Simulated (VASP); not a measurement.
Crystal: Ag.

```
Ag
1.0
     2.64104    0.00000    0.00000
     0.00000    2.64104    0.00000
     0.00000    0.00000    2.64104
Ag
1
Direct
  0.00000 0.00000 0.00000
```

This isn't the form of Ag at room conditions, which is fcc.

| Property | Result |
| --- | --- |
| Program | VASP 6.6.1 |
| Task | relaxation of cell and atoms |
| Functional | revPBE |
| Potentials or basis | VASP PAW PBE potentials, release 64 (Ag) |
| Cutoff | 500 eV |
| k mesh | 12 × 12 × 12 |
| Occupations | fermi-dirac, width 0.1 eV |
| Spin | no spin polarisation |

At the start: pressure 14.1 GPa; volume 18.42 Å³/atom.

Question: Where does the relaxation end?

Answer: Over 4 steps the energy falls by 117.9 meV/atom and the volume is 21.64 Å³/atom (+17.5 %); space group Pm-3m (No. 221, to 0.1 Å) before and after.

Step by step:
| step | energy change (eV) | largest force (eV/Å) | pressure (GPa) | volume (Å³) |
| --- | --- | --- | --- | --- |
| 1 | 0.0000 | 0.0000 | 14.13 | 18.42 |
| 2 | -0.1024 | 0.0000 | -3.10 | 23.10 |
| 3 | -0.1179 | 0.0000 | 0.12 | 21.57 |
| 4 | -0.1179 | 0.0000 | -0.06 | 21.64 |

Final structure:
```xyz
1
Lattice="2.7865 0.0000 0.0000 0.0000 2.7865 0.0000 0.0000 0.0000 2.7865" Properties=species:S:1:pos:R:3 pbc="T T T"
Ag    0.0000    0.0000    0.0000
```

Caveat: the volume moved by over 15 % at a fixed basis, so the end points are rough; the PAW data sets were made with another functional, which shifts forces and pressure a little.

Time and hardware: the revPBE cell relaxation behind this took 19 s of wall time on one MPI rank of Intel Xeon 8481C. Command: `mpirun -np 1 vasp_std > vasp.out`. The host was shared, so the time is rough.
